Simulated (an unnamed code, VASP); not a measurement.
**Two plane-wave programs on Fe**

```
Fe
1.0
     4.85268    2.80169    0.81088
    -4.85268    2.80169    0.81088
     0.00000   -5.60339    0.81088
Fe
6
Direct
  0.46856 0.22183 0.06662
  0.06662 0.46856 0.22183
  0.22183 0.06662 0.46856
  0.53144 0.77817 0.93338
  0.93338 0.53144 0.77817
  0.77817 0.93338 0.53144
```

Alike in both runs: functional PBE; k mesh 15 × 15 × 15; occupations gaussian, width 0.1 eV; no spin polarisation.

The unnamed code relaxed the structure, and its values are those at the end. VASP's run is a single point on that final structure, the one shown.

|  | VASP | unnamed code |
| --- | --- | --- |
| version | VASP 6.6.1 | unnamed code |
| potentials or method | VASP PAW PBE potentials, release 64 (Fe), cutoff 520 eV | scalar-relativistic, plane waves, PAW |
| valence electrons in the cell | 48 | 96 |

The unnamed code gave:

| Property | Result |
| --- | --- |
| gap on the k mesh at the Fermi level (eV) | none |
| pressure (GPa) | 0.0 |
| rms of the force components (eV/Å) | 0.001 |

Task: What did VASP give for the same quantities?

Result: gap on the k mesh at the Fermi level (eV): none; pressure (GPa): -0.7; rms of the force components (eV/Å): 0.005.

A gap of «none» marks a metal or a gap that the smearing closes. The functional is the same, so the differences come from potentials, cutoffs and numerics. VASP's potentials hold 48 valence electrons a cell and the unnamed code's 96, so a difference there can come from the potentials and not from the codes.
